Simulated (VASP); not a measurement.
Set up this calculation in VASP 6.6.1, as the native input.

```yaml
Task: single point
Functional: r2SCAN
Dispersion: D3(BJ)
Potentials_or_basis: VASP PAW PBE potentials, release 64 (C, N, H)
Cutoff: 520 eV
k_mesh: 2 × 2 × 1
Occupations: gaussian, width 0.05 eV
Spin: no spin polarisation
Dipole_correction: no
Further_INCAR_settings: LREAL = Auto; ALGO = Normal; EDIFF = 1e-06; NBANDS = 55
```

System: HC18N, a slab with vacuum.

```xyz
20
Lattice="7.3980 0.0000 0.0000 -3.6990 6.4069 0.0000 0.0000 0.0000 12.0000" Properties=species:S:1:pos:R:3 pbc="T T T"
C    -0.0113   -0.0029    0.8464
C     1.1941    0.7283    0.8388
C    -1.2151    2.1276    0.9347
C     0.0035    2.8347    0.8968
C    -2.4497    4.2551    0.8893
C    -1.2171    4.9444    1.0017
C     2.3960   -0.0133    1.2375
C     3.7259    0.7451    1.3813
C     1.2331    2.1162    0.8713
C     2.4981    2.8394    0.9174
C    -0.0037    4.2656    0.9862
C     1.2533    4.9906    1.0198
C     4.9625   -0.0289    1.1315
C     6.1714    0.6976    0.9549
C     3.7146    2.1693    0.9939
C     4.9479    2.8494    0.9214
C     2.4899    4.2687    0.9077
C     3.7092    4.9710    0.8831
N     2.8110    0.5599    2.4671
H     2.7480    0.2002    3.3924
```

These files were run (other wordings do the same):

POSCAR

```
HC18N
1.0
    7.3980000000      0.0000000000      0.0000000000
   -3.6990000000      6.4068560000      0.0000000000
    0.0000000000      0.0000000000     12.0000000000
C N H
18 1 1
Direct
   -0.0017575615     -0.0004559178      0.0705302500
    0.2182485946      0.1136688572      0.0699040833
    0.0017856884      0.3320769189      0.0778918333
    0.2216909736      0.4424449371      0.0747328333
    0.0009410407      0.6641553985      0.0741120000
    0.2213506177      0.7717342172      0.0834728333
    0.3228311405     -0.0020768377      0.1031255833
    0.5617881720      0.1162916725      0.1151049167
    0.3318277006      0.3303058474      0.0726080000
    0.5592615529      0.4431867986      0.0764505000
    0.3323888365      0.6657803765      0.0821800833
    0.5588775787      0.7789419647      0.0849854167
    0.6685390773     -0.0045047056      0.0942905833
    0.8886360241      0.1088808614      0.0795743333
    0.6714030261      0.3385927513      0.0828281667
    0.8911965461      0.4447477827      0.0767832500
    0.6697035418      0.6662711008      0.0756455833
    0.8893181530      0.7758866439      0.0735956667
    0.4236676533      0.0873915381      0.2055910000
    0.3870761499      0.0312434055      0.2827037500
```

INCAR.step1

```
PREC = Accurate
ENCUT = 520
ISMEAR = 0
SIGMA = 0.05
LREAL = Auto
LASPH = T
NELM = 100
NBANDS = 55
GGA = PE
ALGO = Normal
EDIFF = 1E-4
LWAVE = T
LCHARG = F
```

INCAR.step2

```
PREC = Accurate
ENCUT = 520
EDIFF = 1E-6
ISMEAR = 0
SIGMA = 0.05
LREAL = Auto
LASPH = T
NELM = 100
ALGO = Normal
ISIF = 2
LWAVE = F
LCHARG = F
METAGGA = R2SCAN
LMIXTAU = T
IVDW = 12
VDW_S6 = 1.0
VDW_S8 = 0.78981345
VDW_A1 = 0.49484001
VDW_A2 = 5.73083694
NBANDS = 55
ISTART = 1
```

KPOINTS

```
Automatic mesh
0
Gamma
  2 2 1
```

Potentials or basis: VASP PAW PBE potentials, release 64 (C, N, H).

Run with:

```sh
$ cat potpaw_PBE.64/C/POTCAR potpaw_PBE.64/N/POTCAR potpaw_PBE.64/H/POTCAR > POTCAR
$ cp INCAR.step1 INCAR
$ mpirun -np 1 vasp_std > vasp.out
$ cp INCAR.step2 INCAR
$ mpirun -np 1 vasp_std > vasp.out
```

Results of the run:

```json
{
 "Largest force": "1.389 eV/Å",
 "Band gap on the k mesh": "0.26 eV",
 "Dispersion energy per atom": "-0.033 eV"
}
```

Caveat: the k points lie up to 0.49 Å⁻¹ apart; there is no dipole correction, which matters where the two faces differ; the PAW data sets were made with another functional, which shifts forces and pressure a little.

Run time: 8.1 min on 1 thread of AMD EPYC 9R45 96-Core Processor (Zen 5) (shared host), peak memory 0.68 GiB.
